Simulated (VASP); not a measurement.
Runs of VASP 6.6.1 on Nb. The structure is that of space group Im-3m (No. 229), or close to it. The cells are those of the table. 

| task | cell | k mesh | cutoff (eV) | gap on the mesh (eV) | pressure (GPa) | moment (μB) |
| --- | --- | --- | --- | --- | --- | --- |
| single point | a = 2.797 Å, angles 109.5°, 1 atom | 22 × 22 × 22 | 520 | none | (a) | 0.00 |
| single point | a = 2.876 Å, angles 109.5°, 1 atom | 13 × 13 × 13 | 520 | none | -0.3 | 0.00 |
| relaxation of cell and atoms | relaxed from a = 2.858 Å, angles 109.5°, 1 atom | 13 × 13 × 13 | 600 | none | 0.0 | 0.00 |
| single point | a = 2.756 Å, angles 109.5°, 1 atom | 22 × 22 × 22 | 520 | none | 26.9 | 0.00 |
| single point | a = 2.837 Å, angles 109.5°, 1 atom | 22 × 22 × 22 | 520 | none | 7.5 | 0.00 |

Alike in all rows: level revPBE; potentials or basis VASP PAW PBE potentials, release 64 (Nb_sv); spin collinear; smearing fermi-dirac 0.05 eV.

Task: Fill in the values left out.

Result: (a) 16.3.

Caveats: the PAW data sets were made with another functional, which shifts forces and pressure a little; the cell stands under pressure (at least some runs).

A k mesh can miss the band edges, and the runs leave out spin-orbit coupling on Nb.

A gap of «none» marks levels without a gap at the run's occupations.

Wall-clock times: revPBE cell relaxation, 56 s; revPBE single point (4 runs), 36 s to 2.2 min each. They ran on one MPI rank of AMD EPYC 9R45 (Zen 5). Launch command: `mpirun -np 1 vasp_std > vasp.out`. The times give a sense of scale, and aren't a controlled comparison. The hosts were shared with other jobs.
